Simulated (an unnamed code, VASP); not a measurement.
One calculation of HC4, two programs

The input INCAR:

```
ALGO = Normal
DIPOL = 0.5 0.5 0.234
EDIFF = 1E-6
ENCUT = 520
GGA = PE
IDIPOL = 3
ISIF = 2
ISMEAR = 0
IVDW = 12
LASPH = True
LCHARG = False
LDIPOL = True
LREAL = False
LWAVE = False
NBANDS = 28
NELM = 60
PREC = Accurate
SIGMA = 0.1
```

Contents of KPOINTS:

```
k-points
0
Gamma
  6 6 1
```

Contents of POSCAR:

```
HC4
1.0
    4.9314011428      0.0000000001      0.0000000000
   -2.4657005715      4.2707186659      0.0000000000
    0.0000000000      0.0000000000     18.0000000000
C H
8 2
Direct
    0.1666666667      0.3333333333      0.2222222222
    0.1666666667      0.8333333333      0.2222222222
    0.6666666667      0.3333333333      0.2222222222
    0.6666666667      0.8333333333      0.2222222222
    0.3333333333      0.1666666667      0.2222222222
    0.3333333333      0.6666666667      0.2222222222
    0.8333333333      0.1666666667      0.2222222222
    0.8333333333      0.6666666667      0.2222222222
    0.1302565185      0.1302577926      0.2827777778
    0.3697434815      0.3697422074      0.2827777778
```

Input for the unnamed code:

```yaml
crystal:
  lattice:
    - [4.9314011428, 1.0e-10, 0.0]
    - [-2.4657005715, 4.2707186659, 0.0]
    - [0.0, 0.0, 18.0]
  atoms:
    - { symbol: C, position: [0.1666666667, 0.3333333333, 0.2222222222] }
    - { symbol: C, position: [0.1666666667, 0.8333333333, 0.2222222222] }
    - { symbol: C, position: [0.6666666667, 0.3333333333, 0.2222222222] }
    - { symbol: C, position: [0.6666666667, 0.8333333333, 0.2222222222] }
    - { symbol: C, position: [0.3333333333, 0.1666666667, 0.2222222222] }
    - { symbol: C, position: [0.3333333333, 0.6666666667, 0.2222222222] }
    - { symbol: C, position: [0.8333333333, 0.1666666667, 0.2222222222] }
    - { symbol: C, position: [0.8333333333, 0.6666666667, 0.2222222222] }
    - { symbol: H, position: [0.1302565185, 0.1302577926, 0.2827777778] }
    - { symbol: H, position: [0.3697434815, 0.3697422074, 0.2827777778] }
basis:
  ecutwfc: 420
kpoints:
  mp_grid: { grid: [6, 6, 1] }
hamiltonian:
  xc: pbe
  pseudopotentials: { kind: paw, paw: { folder: soft_1 } }
  dispersion: d3bj
scf:
  occupations: { method: gaussian, width: 0.1 }
output:
  forces: true
  eigenvalues: true
efield:
  axis: 3
  dipole_correction: true
  ramp_width: 0.04
```

Alike in both runs: task single point; functional PBE; dispersion D3(BJ); k mesh 6 × 6 × 1; occupations gaussian, width 0.1 eV; no spin polarisation.

```csv
,VASP,unnamed code
version,VASP 6.6.1,unnamed code
potentials or method,"VASP PAW PBE potentials, release 64 (C, H)","scalar-relativistic, plane waves, PAW"
plane-wave cutoff (eV),520,420
valence electrons in the cell,34,34
```

|  | VASP | unnamed code | unnamed code less VASP |
| --- | --- | --- | --- |
| gap on the k mesh at the Fermi level (eV) | none | none | - |
| rms of the force components (eV/Å) | 1.137 | 1.136 | -0.0011 |

Atom by atom the forces differ by 0.004 eV/Å (rms over components). A gap of «none» marks a metal or a gap that the smearing closes. The unnamed code's warnings: structure snapped to symmetry.

Cost of the runs:

|  | unnamed code | VASP |
| --- | --- | --- |
| wall time | 12 s | not given |
| run on | 1 thread | 1 core |
| processor | Arm Neoverse V2 | Intel Xeon 6975P-C (Granite Rapids) |
| launch command | `dft run input.yaml --threads 1 --pin off --max-ram 3072MiB --backend cpu --events-out ev --progress --plain --runs-dir out` | `mpirun -np 1 vasp_std > vasp.out` |

Each run was timed once on a shared host, so it is rough. A time includes anything else that the run computed. The unnamed code was a development build.
